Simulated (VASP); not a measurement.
A run of VASP 6.6.1:

INCAR

```
ALGO = Normal
EDIFF = 1E-6
ENCUT = 520
GGA = PS
GGA_COMPAT = False
ISIF = 2
ISMEAR = -1
IVDW = 12
LASPH = True
LCHARG = False
LREAL = False
LWAVE = False
NBANDS = 43
NELM = 120
PREC = Accurate
SIGMA = 0.05
```

The input KPOINTS:

```
Automatic mesh
0
Gamma
  2 2 2
  0.5 0.5 0.5
```

File POSCAR:

```
Si4CO7
1.0
    4.1943470000      0.0000000000      0.0000000000
    0.0000000000      4.1943470000      0.0000000000
    0.0000000000      0.0000000000      5.3570950000
Si O C
4 7 1
Direct
    0.0038990000      0.0011170000      0.0002080000
    0.0021630000      0.0042830000      0.5022750000
    0.4989450000      0.5009390000      0.2520320000
    0.5004940000      0.5040700000      0.7536550000
    0.3045900000      0.3096260000      0.9983080000
    0.6894850000      0.6896180000      0.9999730000
    0.6970090000      0.6898870000      0.4969390000
    0.1946020000      0.8064910000      0.2505160000
    0.1895900000      0.8071410000      0.7554390000
    0.8153340000      0.1965080000      0.2497160000
    0.8134550000      0.1875510000      0.7545180000
    0.3006580000      0.3028530000      0.4977950000
```

Potentials or basis: VASP PAW PBE potentials, release 64 (Si, O, C).

The run is started by

```console
$ cat potpaw_PBE.64/Si/POTCAR potpaw_PBE.64/O/POTCAR potpaw_PBE.64/C/POTCAR > POTCAR
$ mpirun -np 1 vasp_std > vasp.out
```

Hardware: 1 thread of Intel Xeon 8259CL, with other jobs on the host.

Q: Estimate the wall time of this run.

A: Run time: 30 s on 1 thread of Intel Xeon 8259CL (shared host), peak memory 0.21 GiB. Counts: scf iterations 14, k points 4.
